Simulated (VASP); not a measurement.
# Zn2HSe2 in VASP: single point with PBE

Aim: the single point of Zn2HSe2 with PBE.

Program: VASP 6.6.1. These are calculated values, not measurements. Logs are shortened: lines on timing, memory, paths and dates and some standing lists are left out, and cuts for length are marked.

### 1 The cell of the first run

The cell holds a wire or tube with vacuum around it, 10 atoms: a = 23.800 Å, b = 9.500 Å, c = 4.089 Å, α = 90.00°, β = 90.00°, γ = 90.00°.

### 2 Single point, PBE, collinear spin

INCAR reads:

```
SYSTEM = Zn2HSe2
ALGO = Normal ; EDIFF = 1E-7
ENCUT = 520 ; GGA = PE
ISIF = 2 ; ISMEAR = 0
ISPIN = 2 ; KPAR = 4
LASPH = .True. ; LCHARG = .False.
LORBIT = 11 ; LREAL = .False.
LWAVE = .False. ; MAGMOM = 0 0 0 -1 1 0 0 0 0 0
NBANDS = 52 ; NELM = 150
PREC = Accurate ; SIGMA = 0.05
```

KPOINTS reads:

```
k-points
0
Gamma
  1 1 13
  0 0 0
```

POSCAR reads:

```
Zn2HSe2
1.0
   23.8000000000      0.0000000000      0.0000000000
    0.0000000000      9.5000000000      0.0000000000
    0.0000000000      0.0000000000      4.0891729114
Zn Se H
4 4 2
Direct
    0.2999327460      0.4885238450      0.0000000000
    0.4487280242      0.4885238450      0.5000000000
    0.5975233024      0.4885238450      0.0000000000
    0.7463185807      0.4885238450      0.5000000000
    0.2503343199      0.5114761550      0.5000000000
    0.3991295981      0.5114761550      0.0000000000
    0.5479248764      0.5114761550      0.5000000000
    0.6967201546      0.5114761550      0.0000000000
    0.8111686321      0.5035289430      0.5000000000
    0.1888313679      0.4972455137      0.5000000000
```

Potentials or basis: VASP PAW PBE potentials, release 64 (Zn, Se, H).

The run is started by

```bash
cat potpaw_PBE.64/Zn/POTCAR potpaw_PBE.64/Se/POTCAR potpaw_PBE.64/H/POTCAR > POTCAR
mpirun -np 4 vasp_std > vasp.out
```

OUTCAR:

```text
SYSTEM = Zn2HSe2
   EDIFF = 1E-7
   ENCUT = 520
   GGA = PE
   ISIF = 2
   ISMEAR = 0
   ISPIN = 2
   LASPH = .True.
   LORBIT = 11
   LREAL = .False.
   NELM = 150
   PREC = Accurate

 ion  position               nearest neighbor table
   1  0.300  0.489  0.000-   6 2.37   5 2.37   5 2.37
   2  0.449  0.489  0.500-   6 2.37   6 2.37   7 2.37
   3  0.598  0.489  0.000-   7 2.37   7 2.37   8 2.37
   4  0.746  0.489  0.500-   9 1.55   8 2.37   8 2.37
   5  0.250  0.511  0.500-  10 1.47   1 2.37   1 2.37
   6  0.399  0.511  0.000-   1 2.37   2 2.37   2 2.37
   7  0.548  0.511  0.500-   3 2.37   3 2.37   2 2.37
   8  0.697  0.511  0.000-   4 2.37   4 2.37   3 2.37
   9  0.811  0.504  0.500-   4 1.55
  10  0.189  0.497  0.500-   5 1.47

  LATTYP: Found a simple orthorhombic cell.
 ALAT       =     4.0891729114
 B/A-ratio  =     2.3232081905
 C/A-ratio  =     5.8202478877

  Lattice vectors:

 A1 = (   0.0000000000,   0.0000000000,  -4.0891729114)
 A2 = (   0.0000000000,   9.5000000000,   0.0000000000)
 A3 = (  23.8000000000,   0.0000000000,   0.0000000000)

Analysis of symmetry for initial positions (statically):
=====================================================================
 Subroutine PRICEL returns:
 Original cell was already a primitive cell.

 Routine SETGRP: Setting up the symmetry group for a
 simple orthorhombic supercell.

 Subroutine GETGRP returns: Found  2 space group operations
 (whereof  2 operations were pure point group operations)
 out of a pool of  8 trial point group operations.

The static configuration has the point symmetry C_1h.

Analysis of symmetry for dynamics (positions and initial velocities):
=====================================================================
 Subroutine PRICEL returns:
 Original cell was already a primitive cell.

 Routine SETGRP: Setting up the symmetry group for a
 simple orthorhombic supercell.

 Subroutine GETGRP returns: Found  2 space group operations
 (whereof  2 operations were pure point group operations)
 out of a pool of  8 trial point group operations.

The dynamic configuration has the point symmetry C_1h.

Analysis of structural, dynamic, and magnetic symmetry:
=====================================================================
 Subroutine PRICEL returns:
 Original cell was already a primitive cell.

 Routine SETGRP: Setting up the symmetry group for a
 simple orthorhombic supercell.

 Subroutine GETGRP returns: Found  2 space group operations
 (whereof  2 operations were pure point group operations)
 out of a pool of  8 trial point group operations.

The overall configuration has the point symmetry C_1h.

 Subroutine INISYM returns: Found  2 space group operations
 (whereof  2 operations are pure point group operations),
 and found     1 'primitive' translations

----------------------------------------------------------------------------------------

                                     Primitive cell

  volume of cell :     924.5620

  direct lattice vectors                    reciprocal lattice vectors
    23.800000000  0.000000000  0.000000000     0.042016807  0.000000000  0.000000000
     0.000000000  9.500000000  0.000000000     0.000000000  0.105263158  0.000000000
     0.000000000  0.000000000  4.089172911     0.000000000  0.000000000  0.244548231

  length of vectors
    23.800000000  9.500000000  4.089172911     0.042016807  0.105263158  0.244548231

  position of ions in fractional coordinates (direct lattice)
     0.299932746  0.488523845  0.000000000
     0.448728024  0.488523845  0.500000000
     0.597523302  0.488523845  0.000000000
     0.746318581  0.488523845  0.500000000
     0.250334320  0.511476155  0.500000000
     0.399129598  0.511476155  0.000000000
     0.547924876  0.511476155  0.500000000
     0.696720155  0.511476155  0.000000000
     0.811168632  0.503528943  0.500000000
     0.188831368  0.497245514  0.500000000

  ion indices of the primitive-cell ions
[... 53 lines left out ...]
   NGX,Y,Z   is equivalent  to a cutoff of  12.57, 12.60, 12.20 a.u.
   NGXF,Y,Z  is equivalent  to a cutoff of  25.15, 25.20, 24.39 a.u.
 SYSTEM =  Zn2HSe2
   PREC   = accura    normal or accurate (medium, high low for compatibility)
   ISTART =      0    job   : 0-new  1-cont  2-samecut
   ICHARG =      2    charge: 1-file 2-atom 10-const
   ISPIN  =      2    spin polarized calculation?
   LNONCOLLINEAR =      F non collinear calculations
   LSORBIT =      F    spin-orbit coupling
   LASPH  =      T    aspherical Exc in radial PAW
   ENCUT  =  520.0 eV  38.22 Ry    6.18 a.u.  44.25 17.66  7.60*2*pi/ulx,y,z
   NELM   =    150;   NELMIN=  2; NELMDL= -5     # of ELM steps
   EDIFF  = 0.1E-06   stopping-criterion for ELM
   LREAL  =      F    real-space projection
   EDIFFG = 0.1E-05   stopping-criterion for IOM
   NSW    =      0    number of steps for IOM
   IBRION =     -1    ionic relax: 0-MD 1-quasi-New 2-CG
   NFREE  =      0    steps in history (QN), initial steepest desc. (CG)
   ISIF   =      2    stress and relaxation
   ISYM   =      2    0-nonsym 1-usesym 2-fastsym
   POTIM  = 0.5000    time-step for ionic-motion
   TEBEG  =    0.0;   TEEND  =   0.0 temperature during run
   PSTRESS=    0.0 pullay stress
   NELECT =      74.0000    total number of electrons
   NUPDOWN=      -1.0000    fix difference up-down
   EMIN   =  10.00;   EMAX   =-10.00  energy-range for DOS
   EFERMI =   0.00;   METHOD = LEGACY
   ISMEAR =     0;   SIGMA  =   0.05  broadening in eV -4-tet -1-fermi 0-gaus
   EFERMI_NEDOS =   21; number of points for ismear=-14 and -15
   IALGO  =     38    algorithm
   IMIX   =      4    mixing-type and parameters
     AMIX     =   0.40;   BMIX     =  1.00
     AMIX_MAG =   1.60;   BMIX_MAG =  1.00
  volume/ion in A,a.u.               =      92.46       623.93
  Fermi-wavevector in a.u.,A,eV,Ry     =   0.705516  1.333231  6.772334  0.497753
  Thomas-Fermi vector in A             =   1.791048
   LORBIT       =     11    0 simple, 1 ext, 2 COOP (PROOUT), +10 PAW based schemes
   GGA     = PE    functional components
   LHFCALC =     F    Hartree Fock is set to
   AEXX    =    0.0000 exact exchange contribution
   IVDW    =     0    specifies the selected vdW correction
   LEPSILON=     F    determine dielectric tensor
   LRPA    =     F    only Hartree local field effects (RPA)
 spin polarized calculation
 Gauss-broadening in eV      SIGMA  =   0.05
  energy-cutoff  :      520.00
  volume of cell :      924.56
 maximum number of plane-waves:     24961
 NGX is ok and might be reduce to   180

 number of electron      73.9999980 magnetization       0.0000000

 number of electron      73.9999980 magnetization      -0.0000000

 Free energy of the ion-electron system (eV)
  ---------------------------------------------------
  ext. energy  EPLUGINS =         0.00000000
  ---------------------------------------------------
  free energy    TOTEN  =       -27.14089545 eV

  energy without entropy =      -27.14089545  energy(sigma->0) =      -27.14089545

 E-fermi :  -3.3331     XC(G=0):  -2.9183

 val. band max:       -3.5840678816   @ k =   0.0000   0.0000   0.4615
 cond. band min:      -2.9654315769   @ k =   0.0000   0.0000   0.0000
 fundamental gap:      0.6186363047
 Fermi energy:        -3.3331448727

 spin component 1

 k-point     1 :       0.0000    0.0000    0.0000
  band No.  band energies     occupation
      1     -18.5457      1.00000
      2     -17.1150      1.00000
      3     -16.1437      1.00000
      4     -15.1611      1.00000
      5     -12.2220      1.00000
      6     -12.0763      1.00000
[... 353 lines left out ...]
     48       2.1183      0.00000
     49       2.2694      0.00000
 Fermi energy:        -3.3331448727

 spin component 2

 k-point     1 :       0.0000    0.0000    0.0000
  band No.  band energies     occupation
      1     -18.5457      1.00000
      2     -17.1150      1.00000
      3     -16.1437      1.00000
      4     -15.1611      1.00000
      5     -12.2220      1.00000
      6     -12.0763      1.00000
[... 353 lines left out ...]
     48       2.1185      0.00000
     49       2.2694      0.00000
 [bands above 49 left out]

------------------------ aborting loop because EDIFF is reached ----------------------------------------

  FORCE on cell =-STRESS in cart. coord.  units (eV):
  Direction    XX          YY          ZZ          XY          YZ          ZX
  --------------------------------------------------------------------------------------
  -------------------------------------------------------------------------------------
  Total       -0.8478230      0.1293181      4.0998813     -0.4304597      0.0000000      0.0000000
  in kB       -1.4691960      0.2240959      7.1047014     -0.7459455      0.0000000      0.0000000
  external PRESSURE =       1.9532004 kB  Pullay stress =       0.0000000 kB

 VOLUME and BASIS-vectors are now :
 -----------------------------------------------------------------------------
  energy-cutoff  :      520.00
  volume of cell :      924.56
      direct lattice vectors                 reciprocal lattice vectors
    23.800000000  0.000000000  0.000000000     0.042016807  0.000000000  0.000000000
     0.000000000  9.500000000  0.000000000     0.000000000  0.105263158  0.000000000
     0.000000000  0.000000000  4.089172911     0.000000000  0.000000000  0.244548231

 POSITION                                       TOTAL-FORCE (eV/Angst)
 -----------------------------------------------------------------------------------
      7.13840      4.64098      0.00000         0.450655     -0.103443      0.000000
     10.67973      4.64098      2.04459         0.637486     -0.023628      0.000000
     14.22105      4.64098      0.00000         0.634154      0.007514      0.000000
     17.76238      4.64098      2.04459         0.471101      0.122323      0.000000
      5.95796      4.85902      2.04459         0.153078      0.312385      0.000000
      9.49928      4.85902      0.00000        -0.734453      0.028049      0.000000
     13.04061      4.85902      2.04459        -0.629623      0.012326      0.000000
     16.58194      4.85902      0.00000        -0.821215     -0.044678      0.000000
     19.30581      4.78352      2.04459         0.048040     -0.126381      0.000000
      4.49419      4.72383      2.04459        -0.209223     -0.184467      0.000000
 -----------------------------------------------------------------------------------
    total drift:                                0.001298     -0.003508      0.000029

  FREE ENERGIE OF THE ION-ELECTRON SYSTEM (eV)
  ---------------------------------------------------
  free  energy   TOTEN  =       -27.1408954460 eV

  energy  without entropy=      -27.1408954460  energy(sigma->0) =      -27.14089545

 total charge

# of ion       s       p       d       tot
------------------------------------------
    1        0.571   0.405   9.776  10.752
    2        0.575   0.406   9.776  10.756
    3        0.575   0.408   9.775  10.758
    4        0.623   0.446   9.759  10.828
    5        1.429   2.462   0.044   3.935
    6        1.438   2.411   0.027   3.875
    7        1.437   2.412   0.027   3.876
    8        1.436   2.416   0.027   3.879
    9        0.520   0.009   0.000   0.529
   10        0.518   0.026   0.000   0.545
--------------------------------------------------
tot          9.121  11.400  39.211  59.732

 magnetization (x)

# of ion       s       p       d       tot
------------------------------------------
    1        0.000  -0.000  -0.000   0.000
    2       -0.000  -0.000   0.000  -0.000
    3       -0.000  -0.000   0.000  -0.000
    4       -0.000  -0.000   0.000  -0.000
    5       -0.000  -0.000  -0.000  -0.000
    6        0.000   0.000  -0.000   0.000
    7        0.000   0.000  -0.000   0.000
    8        0.000   0.000  -0.000   0.000
    9       -0.000  -0.000   0.000  -0.000
   10        0.000  -0.000   0.000   0.000
--------------------------------------------------
tot         -0.000  -0.000   0.000  -0.000
```

It took 14 min on 4 MPI ranks of Oxide Virtual Turin-like, shared host; peak memory 1.4 GiB.

What came out:

```
Free energy                                           : -27.1409 eV
Largest force                                         : 0.822 eV/Å
Band gap on the k mesh                                : 0.62 eV (least direct gap 0.83 eV)
Net moment                                            : 0.00 μB per cell
Valence electrons inside the program's atomic spheres : Zn 10.75, 10.76, 10.83 (each value once); Se 3.94, 3.88 (each value once); H 0.53, 0.55
```

Forces on the atoms (eV/Å):
```
Zn   0.451 -0.103  0.000
Zn   0.637 -0.024  0.000
Zn   0.634  0.008  0.000
Zn   0.471  0.122  0.000
Se   0.153  0.312  0.000
Se  -0.734  0.028  0.000
Se  -0.630  0.012  0.000
Se  -0.821 -0.045  0.000
H    0.048 -0.126  0.000
H   -0.209 -0.184  0.000
```

Levels at points of the mesh, in eV from the valence-band top:
Spin up:
| k point | band 35 | band 36 | band 37 | band 38 | band 39 | band 40 |
| --- | --- | --- | --- | --- | --- | --- |
| (0.00, 0.00, 0.00) | -0.53 | -0.26 | -0.21 | 0.62 | 1.64 | 2.66 |
Spin down:
| k point | band 34 | band 35 | band 36 | band 37 | band 38 | band 39 | band 40 | band 41 |
| --- | --- | --- | --- | --- | --- | --- | --- | --- |
| (0.00, 0.00, 0.00) | -1.31 | -0.53 | -0.26 | -0.21 | 0.62 | 1.64 | 2.66 | 2.75 |
